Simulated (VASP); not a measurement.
## Cs: relaxation of cell and atoms with LDA

Cs:

```
Cs
1.0
    -2.75008    2.75008    4.09724
     2.75008   -2.75008    4.09724
     2.75008    2.75008   -4.09724
Cs
1
Direct
  0.00000 0.00000 0.00000
```

```json
{
  "Program": "VASP 6.6.1",
  "Task": "relaxation of cell and atoms",
  "Functional": "LDA",
  "Potentials or basis": "VASP PAW LDA potentials, release 64 (Cs_sv)",
  "Cutoff": "600 eV",
  "k mesh": "7 × 7 × 7",
  "Occupations": "fermi-dirac, width 0.05 eV",
  "Spin": "no spin polarisation",
  "Dipole correction": "no",
  "Further INCAR settings": "ALGO = Normal; EDIFF = 1e-06; IBRION = 2; EDIFFG = -0.01; NSW = 60; ISIF = 3"
}
```

```
Relaxed volume                        : 96.28 Å³/atom
Relaxed cell                          : a = 5.156 Å, b = 5.156 Å, c = 5.156 Å, α = 120.43°, β = 120.43°, γ = 89.26°
Space group after relaxing (to 0.1 Å) : Fm-3m (No. 225)
Energy gained by relaxing             : 44.8 meV/atom
Ionic steps                           : 10
Pressure after relaxing               : 0.0 GPa
Band gap on the k mesh                : zero (an odd number of electrons rules out a gap without spin polarisation)
```

The path:
```tsv
step	energy change (eV)	largest force (eV/Å)	pressure (GPa)	volume (Å³)
1	0.0000	0.0000	-0.42	123.95
2	-0.0141	0.0000	-0.37	118.26
3	-0.0399	0.0000	-0.17	103.75
4	-0.0105	0.0000	0.71	78.38
5	-0.0443	0.0000	-0.03	97.05
6	-0.0445	0.0000	0.01	95.70
7	-0.0444	0.0000	-0.01	96.22
8	-0.0445	0.0000	-0.01	96.23
9	-0.0446	0.0000	0.00	96.25
10	-0.0448	0.0000	-0.01	96.28
```

Final structure:
```
Cs
1.0
    -2.56130    2.56130    3.66917
     2.56130   -2.56130    3.66917
     2.56130    2.56130   -3.66917
Cs
1
Direct
  0.00000 0.00000 0.00000
```

Levels at points of the mesh, in eV from the Fermi level:
| k point | band 1 | band 2 | band 3 | band 4 | band 5 | band 6 | band 7 | band 8 |
| --- | --- | --- | --- | --- | --- | --- | --- | --- |
| (0.00, 0.00, 0.00) | -23.74 | -10.44 | -10.44 | -10.44 | -1.88 | 2.44 | 2.49 | 2.49 |

Wall time 3.6 min on 1 thread of Intel(R) Xeon(R) Platinum 8259CL CPU @ 2.50GHz (Skylake/Cascade Lake), on a shared host, peak memory 0.28 GiB.

Caveat: the volume moved by over 15 % at a fixed basis, so the end points are rough; spin-orbit coupling is left out, which moves the levels of the heavy elements.
